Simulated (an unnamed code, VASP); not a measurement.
**Zn in VASP and in the unnamed code**

INCAR

```
PREC = Accurate
ENCUT = 520
EDIFF = 1E-6
ISMEAR = -1
SIGMA = 0.05
LREAL = False
LASPH = True
NELM = 80
ALGO = Normal
ISIF = 2
LWAVE = False
LCHARG = False
GGA = PE
NBANDS = 19
```

The input KPOINTS:

```
Automatic mesh
0
Gamma
  13 13 6
```

Contents of POSCAR:

```
Zn
1.0
    2.6700000000      0.0000000000      0.0000000000
   -1.3350000000      2.3122878281      0.0000000000
    0.0000000000      0.0000000000      4.9660000000
Zn
2
Direct
    0.1933333333      0.5966666667      0.1450000000
    0.8066666667      0.4033333333      0.8550000000
```

Input for the unnamed code:

```yaml
crystal:
  lattice:
    - [2.67, 0.0, 0.0]
    - [-1.335, 2.3122878281, 0.0]
    - [0.0, 0.0, 4.966]
  atoms:
    - { symbol: Zn, position: [0.1933333333, 0.5966666667, 0.145] }
    - { symbol: Zn, position: [0.8066666667, 0.4033333333, 0.855] }
kpoints:
  mp_grid: { grid: [13, 13, 6] }
scf:
  occupations: { method: fermi_dirac, width: 0.05 }
hamiltonian:
  xc: pbe
  pseudopotentials: { kind: all_electron, lapw: { basis_error: 0.001 } }
output:
  forces: true
  stress: true
  eigenvalues: true
  populations: true
```

Change from the starting cell: shortest bond scaled by 0.58, LAPW.

Alike in both runs: task single point; functional PBE; k mesh 13 × 13 × 6; occupations fermi-dirac, width 0.05 eV; no spin polarisation.

|  | VASP | unnamed code |
| --- | --- | --- |
| version | VASP 6.6.1 | unnamed code |
| potentials or method | VASP PAW PBE potentials, release 64 (Zn), cutoff 520 eV | all-electron LAPW, scalar-relativistic |

```tsv
	VASP	unnamed code	unnamed code less VASP
pressure (GPa)	73.5	72.5	-1.06
traceless stress, the component that is largest in VASP (GPa)	64.85	64.48	-0.364
rms of the force components (eV/Å)	12.233	12.144	-0.0891
```

Atom by atom the forces differ by 0.090 eV/Å (rms over components). Both programs put the cell under a high pressure, so it lies far from rest at this level. The unnamed code ran all-electron here, and VASP with PAW potentials.

Noted on VASP's run: the cell as given lies far from equilibrium.

Run times:

- unnamed code: 110 s of wall time on 1 thread of an Intel Xeon 6975P-C (Granite Rapids), started by `dft run input.yaml --threads 1 --pin off --max-ram 2048MiB --backend cpu --events-out ev --progress --plain --runs-dir out`.

Each time is that of a single run on a host shared with other jobs, which can slow it. A run may also have computed things that aren't shown. The unnamed code was a development build.
